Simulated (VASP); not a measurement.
# SiO2 (Pbcn) in VASP: relaxation of the atoms with PBE

Aim: the relaxation of the atoms of SiO2 with PBE.

Program: VASP 6.6.1. These are calculated values, not measurements. Logs are shortened: lines on timing, memory, paths and dates and some standing lists are left out, and cuts for length are marked.

## Step 1: The cell of the first run

The structure is orthorhombic, space group Pbcn (No. 60). Conventional cell: a = 4.097 Å, b = 5.046 Å, c = 4.495 Å, α = 90.00°, β = 90.00°, γ = 90.00°. Within 2.3 Å of Si (site symmetry 2) lie 6 O at 1.74 to 1.85 Å. O (site symmetry 1) has 3 Si at 1.74 to 1.85 Å within 2.3 Å.

## Step 2: Relaxation of the atoms, PBE

INCAR reads:

```
SYSTEM = SiO2
ALGO = Normal ; EDIFF = 1E-7
EDIFFG = -0.02 ; ENCUT = 520
GGA = PE ; IBRION = 2
ISIF = 2 ; ISMEAR = -1
LASPH = .TRUE. ; LCHARG = .FALSE.
LREAL = .FALSE. ; LWAVE = .FALSE.
NELM = 100 ; NSW = 80
PREC = Accurate ; SIGMA = 0.02
```

KPOINTS reads:

```
k-points
0
G
  5 4 5
  0 0 0
```

POSCAR reads:

```
SiO2
1.0
    4.0970000000      0.0000000000      0.0000000000
    0.0000000000      5.0462000000      0.0000000000
    0.0000000000      0.0000000000      4.4946000000
Si O
4 8
Direct
    0.0000000000      0.1522000000      0.2500000000
    0.5000000000      0.3478000000      0.7500000000
    0.0000000000      0.8478000000      0.7500000000
    0.5000000000      0.6522000000      0.2500000000
    0.7336000000      0.6245000000      0.9186000000
    0.7664000000      0.8755000000      0.4186000000
    0.2336000000      0.8755000000      0.0814000000
    0.2664000000      0.6245000000      0.5814000000
    0.2664000000      0.3755000000      0.0814000000
    0.2336000000      0.1245000000      0.5814000000
    0.7664000000      0.1245000000      0.9186000000
    0.7336000000      0.3755000000      0.4186000000
```

Potentials or basis: VASP PAW PBE potentials, release 64 (Si, O).

Command:

```
$ cat potpaw_PBE.64/Si/POTCAR potpaw_PBE.64/O/POTCAR > POTCAR
$ mpirun -np 1 vasp_std > vasp.out
```

OUTCAR:

```text
SYSTEM = SiO2
   EDIFF = 1E-7
   EDIFFG = -0.02
   ENCUT = 520
   GGA = PE
   IBRION = 2
   ISIF = 2
   ISMEAR = -1
   LASPH = .TRUE.
   LREAL = .FALSE.
   NELM = 100
   NSW = 80
   PREC = Accurate

 ion  position               nearest neighbor table
   1  0.000  0.152  0.250-   9 1.74  12 1.74  11 1.78  10 1.78   6 1.85   7 1.85   3 2.72   3 2.72

   2  0.500  0.348  0.750-  10 1.74  11 1.74   9 1.78  12 1.78   5 1.85   8 1.85   4 2.72   4 2.72

   3  0.000  0.848  0.750-   5 1.74   8 1.74   7 1.78   6 1.78  10 1.85  11 1.85   1 2.72   1 2.72

   4  0.500  0.652  0.250-   6 1.74   7 1.74   5 1.78   8 1.78   9 1.85  12 1.85   2 2.72   2 2.72

   5  0.734  0.624  0.919-   3 1.74   4 1.78   2 1.85
   6  0.766  0.876  0.419-   4 1.74   3 1.78   1 1.85
   7  0.234  0.876  0.081-   4 1.74   3 1.78   1 1.85
   8  0.266  0.624  0.581-   3 1.74   4 1.78   2 1.85
   9  0.266  0.376  0.081-   1 1.74   2 1.78   4 1.85
  10  0.234  0.124  0.581-   2 1.74   1 1.78   3 1.85
  11  0.766  0.124  0.919-   2 1.74   1 1.78   3 1.85
  12  0.734  0.376  0.419-   1 1.74   2 1.78   4 1.85

  LATTYP: Found a simple orthorhombic cell.
 ALAT       =     4.0970000000
 B/A-ratio  =     1.0970466195
 C/A-ratio  =     1.2316817183

  Lattice vectors:

 A1 = (  -4.0970000000,   0.0000000000,   0.0000000000)
 A2 = (   0.0000000000,   0.0000000000,   4.4946000000)
 A3 = (   0.0000000000,   5.0462000000,   0.0000000000)

Analysis of symmetry for initial positions (statically):
=====================================================================
 Subroutine PRICEL returns:
 Original cell was already a primitive cell.

 Routine SETGRP: Setting up the symmetry group for a
 simple orthorhombic supercell.

 Subroutine GETGRP returns: Found  8 space group operations
 (whereof  2 operations were pure point group operations)
 out of a pool of  8 trial point group operations.

The static configuration has the point symmetry S_2 .
 The point group associated with its full space group is D_2h.

Analysis of symmetry for dynamics (positions and initial velocities):
=====================================================================
 Subroutine PRICEL returns:
 Original cell was already a primitive cell.

 Routine SETGRP: Setting up the symmetry group for a
 simple orthorhombic supercell.

 Subroutine GETGRP returns: Found  8 space group operations
 (whereof  2 operations were pure point group operations)
 out of a pool of  8 trial point group operations.

The dynamic configuration has the point symmetry S_2 .
 The point group associated with its full space group is D_2h.
[... 127 lines left out ...]
   POTIM  = 0.5000    time-step for ionic-motion
   TEBEG  =    0.0;   TEEND  =   0.0 temperature during run
   PSTRESS=    0.0 pullay stress
   NELECT =      64.0000    total number of electrons
   NUPDOWN=      -1.0000    fix difference up-down
   EMIN   =  10.00;   EMAX   =-10.00  energy-range for DOS
   EFERMI =   0.00;   METHOD = LEGACY
   ISMEAR =    -1;   SIGMA  =   0.02  broadening in eV -4-tet -1-fermi 0-gaus
   EFERMI_NEDOS =   21; number of points for ismear=-14 and -15
   IALGO  =     38    algorithm
   IMIX   =      4    mixing-type and parameters
     AMIX     =   0.40;   BMIX     =  1.00
     AMIX_MAG =   1.60;   BMIX_MAG =  1.00
  volume/ion in A,a.u.               =       7.74        52.26
  Fermi-wavevector in a.u.,A,eV,Ry     =   1.445754  2.732078 28.438951  2.090204
  Thomas-Fermi vector in A             =   2.563900
   LORBIT       =      0    0 simple, 1 ext, 2 COOP (PROOUT), +10 PAW based schemes
   GGA     = PE    functional components
   LHFCALC =     F    Hartree Fock is set to
   AEXX    =    0.0000 exact exchange contribution
   IVDW    =     0    specifies the selected vdW correction
   LEPSILON=     F    determine dielectric tensor
   LRPA    =     F    only Hartree local field effects (RPA)
 conjugate gradient relaxation of ions
 non-spin polarized calculation
  energy-cutoff  :      520.00
  volume of cell :       92.92
 maximum number of plane-waves:      2521
   NGX = 15   NGY = 19   NGZ = 17

--------------------------------------- Ionic step        1  -------------------------------------------

 number of electron      63.9999988 magnetization

 Free energy of the ion-electron system (eV)
  ---------------------------------------------------
  ext. energy  EPLUGINS =         0.00000000
  ---------------------------------------------------
  free energy    TOTEN  =       -91.76098031 eV

  energy without entropy =      -91.76098031  energy(sigma->0) =      -91.76098031

------------------------ aborting loop because EDIFF is reached ----------------------------------------

  FORCE on cell =-STRESS in cart. coord.  units (eV):
  Direction    XX          YY          ZZ          XY          YZ          ZX
  --------------------------------------------------------------------------------------
  -------------------------------------------------------------------------------------
  Total        2.0352677      4.0960032      3.9261800      0.0000000      0.0000000      0.0000000
  in kB       35.0922042     70.6235259     67.6954247      0.0000000      0.0000000      0.0000000
  external PRESSURE =      57.8037183 kB  Pullay stress =       0.0000000 kB
[... 217 lines left out ...]
--------------------------------------- Ionic step        6  -------------------------------------------

 number of electron      63.9999983 magnetization

 Free energy of the ion-electron system (eV)
  ---------------------------------------------------
  ext. energy  EPLUGINS =         0.00000000
  ---------------------------------------------------
  free energy    TOTEN  =       -91.90156366 eV

  energy without entropy =      -91.90156366  energy(sigma->0) =      -91.90156366

 E-fermi :   8.2974     XC(G=0): -12.3280

 val. band max:        7.8693853748   @ k =   0.0000   0.0000   0.0000
 cond. band min:      13.4607887584   @ k =   0.0000   0.0000   0.0000
 fundamental gap:      5.5914033836
 Fermi energy:         8.2974488115

 k-point     1 :       0.0000    0.0000    0.0000
  band No.  band energies     occupation
      1     -14.1273      2.00000
      2     -11.3763      2.00000
      3     -11.1273      2.00000
      4     -10.8423      2.00000
      5     -10.5897      2.00000
      6      -9.8843      2.00000
[... 997 lines left out ...]
     38      18.6493      0.00000
     39      19.1128      0.00000

 [... further k-points ...]

------------------------ aborting loop because EDIFF is reached ----------------------------------------

  FORCE on cell =-STRESS in cart. coord.  units (eV):
  Direction    XX          YY          ZZ          XY          YZ          ZX
  --------------------------------------------------------------------------------------
  -------------------------------------------------------------------------------------
  Total        2.6496377      3.4234767      3.8289988      0.0000000      0.0000000      0.0000000
  in kB       45.6852085     59.0277852     66.0198212      0.0000000      0.0000000      0.0000000
  external PRESSURE =      56.9109383 kB  Pullay stress =       0.0000000 kB
[... 27 lines left out ...]
  FREE ENERGIE OF THE ION-ELECTRON SYSTEM (eV)
  ---------------------------------------------------
  free  energy   TOTEN  =       -91.9015636637 eV

  energy  without entropy=      -91.9015636637  energy(sigma->0) =      -91.90156366

 reached required accuracy - stopping structural energy minimisation
```

CONTCAR:

```text
SiO2
   1.00000000000000
     4.0970000000000004    0.0000000000000000    0.0000000000000000
     0.0000000000000000    5.0461999999999998    0.0000000000000000
     0.0000000000000000    0.0000000000000000    4.4946000000000002
  Si              O
     4     8
Direct
     0.0000000000000000    0.1526689173864457    0.2500000000000000
     0.5000000000000000    0.3473310826135543    0.7500000000000000
     0.0000000000000000    0.8473310826135543    0.7500000000000000
     0.5000000000000000    0.6526689173864457    0.2500000000000000
     0.7315914734516435    0.6171784558586673    0.9198419760005778
     0.7684085265483565    0.8828215441413327    0.4198419760005780
     0.2315914734516435    0.8828215441413327    0.0801580239994220
     0.2684085265483565    0.6171784558586673    0.5801580239994222
     0.2684085265483565    0.3828215441413328    0.0801580239994220
     0.2315914734516435    0.1171784558586672    0.5801580239994222
     0.7684085265483565    0.1171784558586672    0.9198419760005778
     0.7315914734516435    0.3828215441413328    0.4198419760005780

  0.00000000E+00  0.00000000E+00  0.00000000E+00
  0.00000000E+00  0.00000000E+00  0.00000000E+00
  0.00000000E+00  0.00000000E+00  0.00000000E+00
  0.00000000E+00  0.00000000E+00  0.00000000E+00
  0.00000000E+00  0.00000000E+00  0.00000000E+00
  0.00000000E+00  0.00000000E+00  0.00000000E+00
  0.00000000E+00  0.00000000E+00  0.00000000E+00
  0.00000000E+00  0.00000000E+00  0.00000000E+00
  0.00000000E+00  0.00000000E+00  0.00000000E+00
  0.00000000E+00  0.00000000E+00  0.00000000E+00
  0.00000000E+00  0.00000000E+00  0.00000000E+00
  0.00000000E+00  0.00000000E+00  0.00000000E+00
```

It took 5.7 min on 1 thread of Oxide Virtual Turin-like, shared host; peak memory 0.2 GiB.

Results:

```
Free energy                  : -91.9016 eV
Energy gained by relaxing    : 11.7 meV/atom
Ionic steps                  : 6
Pressure after relaxing      : 5.7 GPa
Largest force after relaxing : 0.006 eV/Å
Band gap on the k mesh       : 5.59 eV
```

Forces in eV/Å, atoms in the order of the input:
```
Si   0.000  0.006  0.000
Si   0.000 -0.006  0.000
Si   0.000 -0.006  0.000
Si   0.000  0.006  0.000
O   -0.003  0.002  0.002
O    0.003 -0.002  0.002
O   -0.003 -0.002 -0.002
O    0.003  0.002 -0.002
O    0.003 -0.002 -0.002
O   -0.003  0.002 -0.002
O    0.003  0.002  0.002
O   -0.003 -0.002  0.002
```

Stress tensor (GPa, compression positive):
```
4.57 0.00 0.00
0.00 5.90 0.00
0.00 0.00 6.60
```

The path:
```csv
step,energy change (eV),largest force (eV/Å),pressure (GPa)
1,0.0000,0.9982,5.78
2,-0.0742,0.6898,7.47
3,-0.1249,0.2010,6.37
4,-0.1378,0.0868,5.93
5,-0.1402,0.0439,5.66
6,-0.1406,0.0064,5.69
```

Final structure:
```
Si O
1.0
     4.09700    0.00000    0.00000
     0.00000    5.04620    0.00000
     0.00000    0.00000    4.49460
Si O
4 8
Cartesian
  0.0000 0.7704 1.1237
  2.0485 1.7527 3.3710
  0.0000 4.2758 3.3710
  2.0485 3.2935 1.1237
  2.9973 3.1144 4.1343
  3.1482 4.4549 1.8870
  0.9488 4.4549 0.3603
  1.0997 3.1144 2.6076
  1.0997 1.9318 0.3603
  0.9488 0.5913 2.6076
  3.1482 0.5913 4.1343
  2.9973 1.9318 1.8870
```

Levels at points of the mesh, in eV from the valence-band top:
```
           k point  band 29  band 30  band 31  band 32  band 33  band 34  band 35  band 36
(0.00, 0.00, 0.00)    -0.77    -0.36    -0.32     0.00     5.59     7.66     8.84     8.89
(0.00, 0.50, 0.00)    -1.68    -1.68    -0.22    -0.22     7.48     7.48     9.81     9.81
```
